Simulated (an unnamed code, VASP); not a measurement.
## Two plane-wave programs on SrScH6

```
Sr Sc H
1.0
     4.34302    0.00000    0.00000
     0.00000    4.34302    0.00000
     0.00000    0.00000    4.34302
Sr Sc H
1 1 6
Direct
  0.00000 0.00000 0.00000
  0.50000 0.50000 0.50000
  0.00000 0.50000 0.75176
  0.50000 0.24824 0.00000
  0.75176 0.00000 0.50000
  0.00000 0.50000 0.24824
  0.50000 0.75176 0.00000
  0.24824 0.00000 0.50000
```

Change from the starting cell: species swapped into the AlSiMo6 type (Pm-3, No. 200).

Alike in both runs: task single point; functional PBE; k mesh 4 × 4 × 4; occupations gaussian, width 0.1 eV; no spin polarisation.

```csv
,VASP,unnamed code
version,VASP 6.6.1,unnamed code
potentials or method,"VASP PAW PBE potentials, release 64 (Sr_sv, Sc_sv, H)","scalar-relativistic, plane waves, PAW"
plane-wave cutoff (eV),520,420
valence electrons in the cell,27,27
```

```tsv
	VASP	unnamed code	unnamed code less VASP
gap on the k mesh at the Fermi level (eV)	none	none	-
pressure (GPa)	-6.7	-6.7	-0.02
rms of the force components (eV/Å)	0.245	0.244	-0.0013
```

Atom by atom the forces differ by 0.001 eV/Å (rms over components). A gap of «none» marks a metal or a gap that the smearing closes. With one functional, cell and mesh, what is left measures potentials, basis and numerics.

The k mesh is coarse, so the values compare programs but aren't converged.

Cost of the runs:

|  | VASP | unnamed code |
| --- | --- | --- |
| wall time | not given | 1.5 s |
| run on | 1 core | 1 thread |
| processor | Intel Xeon Platinum 8488C (Sapphire Rapids) | Arm Neoverse V1 |
| launch command | `mpirun -np 1 vasp_std > vasp.out` | `dft run input.yaml --threads 1 --pin off --max-ram 2048MiB --backend cpu --events-out ev --progress --plain --runs-dir out` |

Each time is that of a single run on a host shared with other jobs, which can slow it. A time includes anything else that the run computed. The unnamed code was a development build. These times show the scale of the cost.
